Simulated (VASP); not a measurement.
# HfB in VASP: a series of runs

The runs below take HfB through single point, with PBEsol.

All numbers are computed with VASP 6.6.1; they aren't measurements. Logs are shortened: lines on timing, memory, paths and dates and some standing lists are left out, and cuts for length are marked.

### Step 1. The cell of the first run

Symmetry: I4/mmm, No. 139, tetragonal system. The conventional cell has a = 3.185 Å, b = 3.185 Å, c = 4.736 Å, α = 90.00°, β = 90.00°, γ = 90.00°. Hf (site symmetry 4/mmm) has 6 B at 2.25 to 2.37 Å within 3.0 Å. B (site symmetry 4/mmm) has 6 Hf at 2.25 to 2.37 Å within 3.0 Å.

### Step 2. Single point, PBEsol (strain -0.025 along x and y, +0.025 along z)

Contents of INCAR:

```
ALGO = Normal
EDIFF = 1E-6
ENCUT = 500
GGA = PS
GGA_COMPAT = F
ISIF = 2
ISMEAR = 0
LASPH = T
LCHARG = F
LREAL = F
LWAVE = F
NBANDS = 14
NELM = 120
PREC = Accurate
SIGMA = 0.15
```

Contents of KPOINTS:

```
k-points
0
Gamma
  18 18 18
```

Contents of POSCAR:

```
HfB
1.0
    0.0000000000      2.2522500000      2.3677500000
    2.2522500000      0.0000000000      2.3677500000
    2.2522500000      2.2522500000      0.0000000000
Hf B
1 1
Direct
    0.5000000000      0.5000000000      0.5000000000
    0.0000000000      0.0000000000      0.0000000000
```

Potentials or basis: VASP PAW PBE potentials, release 64 (Hf_pv, B).

Run with:

```bash
> cat potpaw_PBE.64/Hf_pv/POTCAR potpaw_PBE.64/B/POTCAR > POTCAR
> mpirun -np 1 vasp_std > vasp.out
```

OUTCAR:

```text
EDIFF = 1E-6
   ENCUT = 500
   GGA = PS
   ISIF = 2
   ISMEAR = 0
   LASPH = T
   LREAL = F
   NELM = 120
   PREC = Accurate

 ion  position               nearest neighbor table
   1  0.500  0.500  0.500-   2 2.25   2 2.25   2 2.25   2 2.25   2 2.37   2 2.37
   2  0.000  0.000  0.000-   1 2.25   1 2.25   1 2.25   1 2.25   1 2.37   1 2.37

  LATTYP: Found a body centered tetragonal cell.
 ALAT       =     3.1851624959
 C/A-ratio  =     1.4867373348

  Lattice vectors:

 A1 = (  -2.2522500000,   0.0000000000,   2.3677500000)
 A2 = (   2.2522500000,   0.0000000000,   2.3677500000)
 A3 = (   0.0000000000,   2.2522500000,  -2.3677500000)

Analysis of symmetry for initial positions (statically):
=====================================================================
 Subroutine PRICEL returns:
 Original cell was already a primitive cell.

 Routine SETGRP: Setting up the symmetry group for a
 body centered tetragonal supercell.

 Subroutine GETGRP returns: Found 16 space group operations
 (whereof 16 operations were pure point group operations)
 out of a pool of 16 trial point group operations.

The static configuration has the point symmetry D_4h.

Analysis of symmetry for dynamics (positions and initial velocities):
=====================================================================
 Subroutine PRICEL returns:
 Original cell was already a primitive cell.

 Routine SETGRP: Setting up the symmetry group for a
 body centered tetragonal supercell.

 Subroutine GETGRP returns: Found 16 space group operations
 (whereof 16 operations were pure point group operations)
 out of a pool of 16 trial point group operations.

The dynamic configuration has the point symmetry D_4h.

 Subroutine INISYM returns: Found 16 space group operations
 (whereof 16 operations are pure point group operations),
 and found     1 'primitive' translations

----------------------------------------------------------------------------------------

                                     Primitive cell

  volume of cell :      24.0214

  direct lattice vectors                    reciprocal lattice vectors
     0.000000000  2.252250000  2.367750000    -0.222000222  0.222000222  0.211170943
     2.252250000  0.000000000  2.367750000     0.222000222 -0.222000222  0.211170943
     2.252250000  2.252250000  0.000000000     0.222000222  0.222000222 -0.211170943

  length of vectors
     3.267854055  3.267854055  3.185162496     0.378366706  0.378366706  0.378366706

  position of ions in fractional coordinates (direct lattice)
     0.500000000  0.500000000  0.500000000
     0.000000000  0.000000000  0.000000000

  ion indices of the primitive-cell ions
   primitive index   ion index
                 1           1
                 2           2

----------------------------------------------------------------------------------------

 KPOINTS: k-points

Automatic generation of k-mesh.
 Grid dimensions read from file:
 generate k-points for:   18   18   18

 Generating k-lattice:

  Cartesian coordinates                     Fractional coordinates (reciprocal lattice)
    -0.012333346  0.012333346  0.011731719     0.055555556  0.000000000  0.000000000
     0.012333346 -0.012333346  0.011731719     0.000000000  0.055555556  0.000000000
     0.012333346  0.012333346 -0.011731719     0.000000000  0.000000000  0.055555556

  Length of vectors
     0.021020373  0.021020373  0.021020373

  Shift w.r.t. Gamma in fractional coordinates (k-lattice)
     0.000000000  0.000000000  0.000000000

 Subroutine IBZKPT returns following result:
 ===========================================

 Found    480 irreducible k-points:

 Following reciprocal coordinates:
            Coordinates               Weight
  0.000000  0.000000  0.000000      1.000000
  0.055556 -0.000000  0.000000      8.000000
  0.111111 -0.000000  0.000000      8.000000
  0.166667 -0.000000  0.000000      8.000000
  0.222222 -0.000000  0.000000      8.000000
  0.277778  0.000000  0.000000      8.000000
[... 16 lines left out ...]
 -0.277778  0.055556  0.000000      8.000000
 -0.222222  0.055556  0.000000      8.000000
 [... further k-points ...]
   k-points           NKPTS =    480   k-points in BZ     NKDIM =    480   number of bands    NBANDS=     14
   number of dos      NEDOS =    301   number of ions     NIONS =      2
   total plane-waves  NPLWV =  13824
   dimension x,y,z NGX =    24 NGY =   24 NGZ =   24
   dimension x,y,z NGXF=    48 NGYF=   48 NGZF=   48
   ions per type =               1   1
   NGX,Y,Z   is equivalent  to a cutoff of  12.21, 12.21, 12.53 a.u.
   NGXF,Y,Z  is equivalent  to a cutoff of  24.42, 24.42, 25.05 a.u.
 SYSTEM =  unknown system
   PREC   = accura    normal or accurate (medium, high low for compatibility)
   ISTART =      0    job   : 0-new  1-cont  2-samecut
   ICHARG =      2    charge: 1-file 2-atom 10-const
   ISPIN  =      1    spin polarized calculation?
   LNONCOLLINEAR =      F non collinear calculations
   LSORBIT =      F    spin-orbit coupling
   LASPH  =      T    aspherical Exc in radial PAW
   ENCUT  =  500.0 eV  36.75 Ry    6.06 a.u.   5.96  5.96  5.81*2*pi/ulx,y,z
   NELM   =    120;   NELMIN=  2; NELMDL= -5     # of ELM steps
   EDIFF  = 0.1E-05   stopping-criterion for ELM
   LREAL  =      F    real-space projection
[... 7 lines left out ...]
   TEBEG  =    0.0;   TEEND  =   0.0 temperature during run
   PSTRESS=    0.0 pullay stress
   NELECT =      13.0000    total number of electrons
   NUPDOWN=      -1.0000    fix difference up-down
   EMIN   =  10.00;   EMAX   =-10.00  energy-range for DOS
   EFERMI =   0.00;   METHOD = LEGACY
   ISMEAR =     0;   SIGMA  =   0.15  broadening in eV -4-tet -1-fermi 0-gaus
   EFERMI_NEDOS =   21; number of points for ismear=-14 and -15
   IALGO  =     38    algorithm
   IMIX   =      4    mixing-type and parameters
     AMIX     =   0.40;   BMIX     =  1.00
     AMIX_MAG =   1.60;   BMIX_MAG =  1.00
  volume/ion in A,a.u.               =      12.01        81.05
  Fermi-wavevector in a.u.,A,eV,Ry     =   1.334104  2.521091 24.216096  1.779833
  Thomas-Fermi vector in A             =   2.462911
   LORBIT       =      0    0 simple, 1 ext, 2 COOP (PROOUT), +10 PAW based schemes
   GGA     = PS    functional components
   LHFCALC =     F    Hartree Fock is set to
   AEXX    =    0.0000 exact exchange contribution
   IVDW    =     0    specifies the selected vdW correction
   LEPSILON=     F    determine dielectric tensor
   LRPA    =     F    only Hartree local field effects (RPA)
 non-spin polarized calculation
 Gauss-broadening in eV      SIGMA  =   0.15
  energy-cutoff  :      500.00
  volume of cell :       24.02
 maximum number of plane-waves:       629
   NGX = 11   NGY = 11   NGZ = 11

 number of electron      13.0000002 magnetization

 Free energy of the ion-electron system (eV)
  ---------------------------------------------------
  ext. energy  EPLUGINS =         0.00000000
  ---------------------------------------------------
  free energy    TOTEN  =       -18.03253127 eV

  energy without entropy =      -18.02198991  energy(sigma->0) =      -18.02726059

 E-fermi :   5.1708     XC(G=0): -12.5235

 val. band max:        5.1601941258   @ k =   0.3889   0.1667   0.0556
 cond. band min:       5.1774929665   @ k =   0.2778   0.0000   0.2222
 fundamental gap:      0.0172988407
 Fermi energy:         5.1708264138

 k-point     1 :       0.0000    0.0000    0.0000
  band No.  band energies     occupation
      1     -22.9525      2.00000
      2     -22.9525      2.00000
      3     -22.9482      2.00000
      4      -4.4781      2.00000
      5       6.9281      0.00000
      6       7.5645      0.00000
      7       7.5645      0.00000
      8       8.9902      0.00000
      9       9.0360      0.00000
     10       9.3745      0.00000
     11       9.3745      0.00000
     12       9.7856      0.00000
     13      16.9498      0.00000
     14      18.7570      0.00000

 k-point     2 :       0.0556   -0.0000    0.0000
  band No.  band energies     occupation
      1     -22.9781      2.00000
      2     -22.9542      2.00000
      3     -22.9528      2.00000
      4      -4.3841      2.00000
      5       6.8010      0.00000
      6       7.2645      0.00000
      7       7.5384      0.00000
      8       8.2359      0.00000
      9       8.5637      0.00000
     10       9.4475      0.00000
     11      10.1854      0.00000
     12      10.8059      0.00000
     13      17.1913      0.00000
     14      18.8590      0.00000

 k-point     3 :       0.1111   -0.0000    0.0000
  band No.  band energies     occupation
      1     -23.0537      2.00000
      2     -22.9631      2.00000
      3     -22.9588      2.00000
      4      -4.1087      2.00000
      5       6.2382      0.00000
      6       6.6359      0.00000
      7       7.0952      0.00000
      8       8.0397      0.00000
      9       8.2402      0.00000
     10       9.7748      0.00000
     11      11.4004      0.00000
     12      12.1180      0.00000
     13      17.8787      0.00000
     14      19.1287      0.00000
[... 324 lines left out ...]
 k-point    23 :      -0.2778    0.0556    0.0000
  band No.  band energies     occupation
      1     -23.5025      2.00000
      2     -23.0479      2.00000
      3     -22.9761      2.00000
      4      -2.0834      2.00000
      5       3.4325      2.00000
      6       4.5027      2.00000
      7       4.5968      2.00000
      8       9.5322      0.00000
      9      10.1112      0.00000
     10      11.1248      0.00000
     11      14.9989      0.00000
     12      17.7905      0.00000
     13      18.2904      0.00000
     14      20.5025      0.00000

 k-point    24 :      -0.2222    0.0556    0.0000
  band No.  band energies     occupation
      1     -23.3689      2.00000
      2     -23.0265      2.00000
      3     -22.9661      2.00000
      4      -2.7751      2.00000
      5       4.2366      2.00000
      6       5.0128      1.86386
      7       5.1269      1.32134
      8       8.8997      0.00000
      9       9.5094      0.00000
     10      10.6808      0.00000
     11      13.7237      0.00000
     12      16.3313      0.00000
     13      19.2642      0.00000
     14      20.4904      0.00000

 [... further k-points ...]

------------------------ aborting loop because EDIFF is reached ----------------------------------------

  FORCE on cell =-STRESS in cart. coord.  units (eV):
  Direction    XX          YY          ZZ          XY          YZ          ZX
  --------------------------------------------------------------------------------------
  -------------------------------------------------------------------------------------
  Total        6.2851021      6.2851021      2.2150374      0.0000000     -0.0000000      0.0000000
  in kB      419.2025214    419.2025214    147.7381372      0.0000000     -0.0000000      0.0000000
  external PRESSURE =     328.7143933 kB  Pullay stress =       0.0000000 kB

 VOLUME and BASIS-vectors are now :
 -----------------------------------------------------------------------------
  energy-cutoff  :      500.00
  volume of cell :       24.02
      direct lattice vectors                 reciprocal lattice vectors
     0.000000000  2.252250000  2.367750000    -0.222000222  0.222000222  0.211170943
     2.252250000  0.000000000  2.367750000     0.222000222 -0.222000222  0.211170943
     2.252250000  2.252250000  0.000000000     0.222000222  0.222000222 -0.211170943

 POSITION                                       TOTAL-FORCE (eV/Angst)
 -----------------------------------------------------------------------------------
      2.25225      2.25225      2.36775        -0.000000      0.000000      0.000000
      0.00000      0.00000      0.00000         0.000000     -0.000000      0.000000
 -----------------------------------------------------------------------------------
    total drift:                               -0.000000     -0.000000      0.000000

  FREE ENERGIE OF THE ION-ELECTRON SYSTEM (eV)
  ---------------------------------------------------
  free  energy   TOTEN  =       -18.0325312656 eV

  energy  without entropy=      -18.0219899098  energy(sigma->0) =      -18.02726059
```

It took 61 s on 1 thread of Intel Xeon (Emerald Rapids), shared host; peak memory 0.27 GiB.

Results:

- Free energy: -18.0325 eV
- Pressure: 32.9 GPa
- Band gap on the k mesh: zero (an odd number of electrons rules out a gap without spin polarisation)

Caveat: the cell differs from its parent crystal (strain -0.025 along x and y, +0.025 along z); the stress differs along the axes, from 15 to 42 GPa; the PAW data sets were made with another functional, which shifts forces and pressure a little; spin-orbit coupling is left out, which moves the levels of the heavy elements; an odd number of electrons without spin polarisation forces a metal; a magnetic or distorted state may lie lower.

### Step 3. Single point, PBEsol (strain -0.050 along x and y, +0.000 along z)

Contents of INCAR:

```
PREC = Accurate
ENCUT = 500
EDIFF = 1E-6
ISMEAR = 0
SIGMA = 0.15
LREAL = F
LASPH = T
NELM = 120
ALGO = Normal
ISIF = 2
LWAVE = F
LCHARG = T
GGA = PS
LELF = T
LVHAR = T
NBANDS = 14
GGA_COMPAT = F
```

Contents of KPOINTS:

```
regular mesh
0
Gamma
  18 18 18
```

Contents of POSCAR:

```
HfB
1.0
    0.0000000000      2.1945000000      2.3100000000
    2.1945000000      0.0000000000      2.3100000000
    2.1945000000      2.1945000000      0.0000000000
Hf B
1 1
Direct
    0.5000000000      0.5000000000      0.5000000000
    0.0000000000      0.0000000000      0.0000000000
```

Potentials or basis: VASP PAW PBE potentials, release 64 (Hf_pv, B).

Run with:

```bash
> cat potpaw_PBE.64/Hf_pv/POTCAR potpaw_PBE.64/B/POTCAR > POTCAR
> mpirun -np 1 vasp_std > vasp.out
```

Wall time 78 s (1 thread of Intel Xeon 8481C, shared host); peak memory 0.26 GiB.

Results (log left out):

```
Free energy            : -17.5277 eV
Pressure               : 59.0 GPa
Band gap on the k mesh : zero (an odd number of electrons rules out a gap without spin polarisation)
```

Stress tensor (GPa, compression positive):
```
70.58  0.00  0.00
 0.00 70.58  0.00
 0.00  0.00 35.92
```

Levels at points of the mesh, in eV from the Fermi level:
| k point | band 5 | band 6 | band 7 | band 8 | band 9 | band 10 |
| --- | --- | --- | --- | --- | --- | --- |
| (0.00, 0.00, 0.00) | 1.77 | 2.48 | 2.48 | 3.99 | 4.11 | 4.48 |
| (0.50, 0.00, 0.00) | -3.49 | -1.74 | -1.51 | 7.00 | 7.45 | 8.54 |
| (0.50, 0.50, 0.00) | -1.41 | -0.97 | 3.10 | 3.10 | 6.87 | 8.80 |
| (0.50, 0.00, 0.50) | -1.47 | -0.22 | 2.48 | 2.88 | 6.85 | 8.36 |

Caveat: the cell differs from its parent crystal (strain -0.050 along x and y, +0.000 along z); the stress differs along the axes, from 36 to 71 GPa; the PAW data sets were made with another functional, which shifts forces and pressure a little; spin-orbit coupling is left out, which moves the levels of the heavy elements; an odd number of electrons without spin polarisation forces a metal; a magnetic or distorted state may lie lower.

(Continued in part 2 of 2.)

The gap in the log of VASP goes by the Fermi energy; the results here count the filled bands.